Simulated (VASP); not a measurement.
The system is Ta.

```
Ta
1.0
    -1.65128    1.65128    1.65128
     1.65128   -1.65128    1.65128
     1.65128    1.65128   -1.65128
Ta
1
Cartesian
  0.0000 0.0000 0.0000
```

Base run:

- Program: VASP 6.6.1
- Functional: PBE
- Potentials or basis: VASP PAW PBE potentials, release 64 (Ta_pv)
- Cutoff: 500 eV
- k mesh: 12 × 12 × 12
- Occupations: gaussian, width 0.1 eV
- Spin: no spin polarisation

Its results: band gap on the k mesh zero (an odd number of electrons rules out a gap without spin polarisation); pressure 2.3 GPa.

Question: The run is repeated on the same cell with these changes: k mesh from 12 × 12 × 12 to 14 × 14 × 14. What comes out?

Answer: Band gap on the k mesh zero (an odd number of electrons rules out a gap without spin polarisation); pressure 3.2 GPa.

Caveats: spin-orbit coupling is left out, which moves the levels of the heavy elements; the cell stands under pressure (at least some runs).

Timing: of two timed runs behind this (PBE single point), the shorter took 9.4 s of wall time and the longer 14 s, on one MPI rank of Intel Xeon 8481C. Launch command: `mpirun -np 1 vasp_std > vasp.out`. The hosts were shared with other jobs.
